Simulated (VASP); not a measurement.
Input of a VASP 6.6.1 run:

File INCAR:

```
SYSTEM = WS2
PREC = Accurate ; ENCUT = 400
EDIFF = 1E-6 ; ISMEAR = 0
SIGMA = 0.03 ; LREAL = .FALSE.
LASPH = .TRUE. ; NELM = 120
ALGO = Normal ; ISIF = 2
LWAVE = .FALSE. ; LCHARG = .FALSE.
LDIPOL = .TRUE. ; IDIPOL = 3
DIPOL = 0.5 0.5 0.285 ; GGA = PS
NBANDS = 20 ; GGA_COMPAT = .FALSE.
NELMDL = -8
```

KPOINTS

```
regular mesh
0
G
  12 12 1
  0 0 0
```

File POSCAR:

```
WS2
1.0
    3.1458463478      0.0000000000      0.0000000000
   -1.5729231739      2.7243828536      0.0000000000
    0.0000000000      0.0000000000     30.0800000023
S W
2 1
Direct
    0.6666666667      0.3333333333      0.2328140691
    0.6666666667      0.3333333333      0.3369997606
    0.3333333333      0.6666666667      0.2849069149
```

Potentials or basis: VASP PAW PBE potentials, release 64 (S, W_sv).

Command:

```sh
$ cat potpaw_PBE.64/S/POTCAR potpaw_PBE.64/W_sv/POTCAR > POTCAR
$ mpirun -np 1 vasp_std > vasp.out
```

Q: Estimate the largest force.

A: 0.019 eV/Å.

Q: Estimate the band gap on the k mesh.

A: 1.94 eV.

Forces in eV/Å, atoms in the order of the input:
```
S    0.000  0.000 -0.019
S    0.000  0.000  0.019
W    0.000  0.000  0.000
```

Caveat: the PAW data sets were made with another functional, which shifts forces and pressure a little; spin-orbit coupling is left out, which moves the levels of the heavy elements.

The PBEsol single point behind this (3 atoms in its input) took 2.3 min of wall time on one MPI rank of Intel Xeon 8481C. The host was shared with other jobs.
